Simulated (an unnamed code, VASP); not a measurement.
MoW2C4: VASP beside the unnamed code

```
Mo W C
1.0
     2.78409    0.00000    0.00000
    -1.39204    2.41109    0.00000
     0.00000    0.00000   10.72043
Mo W C
1 2 4
Direct
  0.00000 0.00000 0.00000
  0.00000 0.00000 0.26643
  0.00000 0.00000 0.73357
  0.33333 0.66667 0.50000
  0.66667 0.33333 0.50000
  0.33333 0.66667 0.13624
  0.33333 0.66667 0.86376
```

Alike in both runs: task single point; functional r2SCAN; k mesh 12 × 12 × 4; occupations gaussian, width 0.1 eV; no spin polarisation.

|  | VASP | unnamed code |
| --- | --- | --- |
| version | VASP 6.6.1 | unnamed code |
| potentials or method | VASP PAW PBE potentials, release 64 (Mo_sv, W_sv, C) | scalar-relativistic, plane waves, PAW |
| plane-wave cutoff (eV) | 660 | 500 |
| valence electrons in the cell | 58 | 58 |

|  | VASP | unnamed code | unnamed code less VASP |
| --- | --- | --- | --- |
| gap on the k mesh at the Fermi level (eV) | none | none | - |
| pressure (GPa) | -2.3 | -3.5 | -1.26 |
| traceless stress, the component that is largest in VASP (GPa) | 0.34 | 0.43 | +0.099 |
| rms of the force components (eV/Å) | 0.038 | 0.061 | +0.0226 |

VASP's potentials were made for PBE, not for r2SCAN. Atom by atom the forces differ by 0.023 eV/Å (rms over components). A gap of «none» marks a metal or a gap that the smearing closes.

Neither program's run includes spin-orbit coupling.

Run times:

|  | VASP | unnamed code |
| --- | --- | --- |
| wall time | not given | 22 s |
| run on | 1 core | 1 thread |
| processor | virtual AMD Turin | Intel Xeon at 2.7 GHz |
| launch command | `mpirun -np 1 vasp_std > vasp.out` | `dft run input.yaml --threads 1 --pin off --max-ram 2560MiB --backend cpu --events-out ev --progress --plain --runs-dir out` |

Each time is that of a single run on a shared host, so it is rough. A run may also have computed things that aren't shown. The unnamed code was a development build.
